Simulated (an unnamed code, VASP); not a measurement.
B2SbAs in VASP and in the unnamed code

Contents of POSCAR:

```
B2SbAs
1.0
    3.6166267930      0.0000000000      0.0000000000
    0.0000000000      3.6166267930      0.0000000000
    0.0000000000      0.0000000000      5.1329658519
As B Sb
1 2 1
Direct
    0.0000000000      0.0000000000      0.0000000000
    0.0000000000      0.5000000000      0.7698922570
    0.5000000000      0.0000000000      0.2301077430
    0.5000000000      0.5000000000      0.5000000000
```

INCAR.step1

```
SYSTEM = B2SbAs
PREC = Accurate ; ENCUT = 520
ISMEAR = 0 ; SIGMA = 0.01
LREAL = .False. ; LASPH = .True.
NELM = 80 ; NBANDS = 16
GGA = PE ; ALGO = Normal
EDIFF = 1E-4 ; LWAVE = .True.
LCHARG = .False.
```

The input INCAR.step2:

```
SYSTEM = B2SbAs
PREC = Accurate ; ENCUT = 520
EDIFF = 1E-6 ; ISMEAR = 0
SIGMA = 0.01 ; LREAL = .False.
LASPH = .True. ; NELM = 80
ALGO = Normal ; ISIF = 2
LWAVE = .False. ; LCHARG = .True.
METAGGA = R2SCAN ; LMIXTAU = .True.
LELF = .True. ; LVHAR = .True.
NBANDS = 16 ; ISTART = 1
```

KPOINTS

```
Automatic mesh
0
Gamma
  6 6 4
  0 0 0
```

Input for the unnamed code:

```yaml
crystal:
  lattice:
    - [3.616626793, 0.0, 0.0]
    - [0.0, 3.616626793, 0.0]
    - [0.0, 0.0, 5.1329658519]
  atoms:
    - { symbol: As, position: [0.0, 0.0, 0.0] }
    - { symbol: B, position: [0.0, 0.5, 0.769892257] }
    - { symbol: Sb, position: [0.5, 0.5, 0.5] }
    - { symbol: B, position: [0.5, 0.0, 0.230107743] }
kpoints:
  mp_grid: { grid: [6, 6, 4] }
hamiltonian:
  xc: r2scan
scf:
  occupations: { method: fixed }
  n_extra_bands: 5
output:
  forces: true
  stress: true
  eigenvalues: true
```

Alike in both runs: task single point; functional r2SCAN; k mesh 6 × 6 × 4; no spin polarisation.

```csv
,VASP,unnamed code
version,VASP 6.6.1,unnamed code
potentials or method,"VASP PAW PBE potentials, release 64 (As, B, Sb)","plane waves, PAW"
plane-wave cutoff (eV),520,500
occupations,"gaussian, width 0.01 eV",fixed
valence electrons in the cell,16,36
```

|  | VASP | unnamed code | unnamed code less VASP |
| --- | --- | --- | --- |
| gap on the k mesh at the Fermi level (eV) | 1.01 | 1.01 | -0.001 |
| pressure (GPa) | -5.9 | -6.2 | -0.28 |
| rms of the force components (eV/Å) | 0.022 | 0.042 | +0.0205 |

VASP's potentials were made for PBE, not for r2SCAN. VASP's potentials hold 16 valence electrons a cell and the unnamed code's 36, so a difference there can come from the potentials and not from the codes.

Neither program's run includes spin-orbit coupling.

Cost of the runs:

- unnamed code: 6.3 s of wall time on 2 threads of an Arm Neoverse V1, started by `dft run input.yaml --threads 2 --pin off --max-ram 2764MiB --backend cpu --events-out ev --progress --plain --runs-dir out`.

Each time is that of a single run on a shared host, so it is rough. A time includes anything else that the run computed. The unnamed code was a development build. These times show the scale of the cost.
